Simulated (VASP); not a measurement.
Input of a VASP 6.6.1 run:

INCAR

```
SYSTEM = Al2O3
ALGO = Normal
EDIFF = 1E-6
ENCUT = 600
GGA = RP
GGA_COMPAT = .FALSE.
ISIF = 2
ISMEAR = 0
IVDW = 12
LASPH = .TRUE.
LCHARG = .FALSE.
LREAL = .FALSE.
LWAVE = .FALSE.
NBANDS = 20
NELM = 120
PREC = Accurate
SIGMA = 0.05
```

File KPOINTS:

```
k-points
0
G
  9 9 4
  0 0 0
```

Contents of POSCAR:

```
Al2O3
1.0
    2.9416895826      0.0000000000      0.0000000000
   -1.4708447913      2.5475779086      0.0000000000
    0.0000000000      0.0000000000      7.4858055969
Al O
2 3
Direct
    0.0000000000      0.0000000000      0.1907358529
    0.0000000000      0.0000000000      0.8092641471
    0.3333333333      0.6666666667      0.3046509742
    0.6666666667      0.3333333333      0.0000000000
    0.3333333333      0.6666666667      0.6953490258
```

Potentials or basis: VASP PAW PBE potentials, release 64 (Al, O).

Launch:

```console
$ cat potpaw_PBE.64/Al/POTCAR potpaw_PBE.64/O/POTCAR > POTCAR
$ mpirun -np 1 vasp_std > vasp.out
```

(1) What does it give for the largest force?

(2) Predict the dispersion energy per atom.

Answers

(1) 3.081 eV/Å.

(2) -0.763 eV.

Caveat: the cell stands under tension; the PAW data sets were made with another functional, which shifts forces and pressure a little.

The RPBE+D3(BJ) single point behind this (5 atoms in its input) needed 60 s on one MPI rank of Intel Xeon 8259CL. The host was shared with other jobs.
